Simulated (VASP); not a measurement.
TaN, 2 atoms in the cell. The structure is trigonal, space group R-3m (No. 166). The conventional cell has a = 3.070 Å, b = 3.070 Å, c = 7.077 Å, α = 90.00°, β = 90.00°, γ = 120.00°. Ta (site symmetry -3m) has 6 N at 2.13 Å within 2.8 Å. Within 2.8 Å of N (site symmetry -3m) lie 6 Ta at 2.13 Å. 

```yaml
Program: VASP 6.6.1
Task: single point
Functional: PBEsol
Potentials_or_basis: VASP PAW PBE potentials, release 64 (Ta_pv, N)
Cutoff: 520 eV
k_mesh: 20 × 20 × 20
Occupations: gaussian, width 0.15 eV
Spin: no spin polarisation
Dipole_correction: no
Further_INCAR_settings: ALGO = Normal; EDIFF = 1e-06; NBANDS = 15
```

Potentials or basis: VASP PAW PBE potentials, release 64 (Ta_pv, N).

The run is started by

```sh
$ cat potpaw_PBE.64/Ta_pv/POTCAR potpaw_PBE.64/N/POTCAR > POTCAR
$ mpirun -np 1 vasp_std > vasp.out
```

Hardware: 1 thread of Intel(R) Xeon(R) 6975P-C (Granite Rapids), on a shared host.

Task: Estimate the wall time of this run.

Result: It took 67 s on 1 thread of Intel(R) Xeon(R) 6975P-C (Granite Rapids), with other jobs on the host, peak memory 0.33 GiB. Counts: scf iterations 13, k points 781.
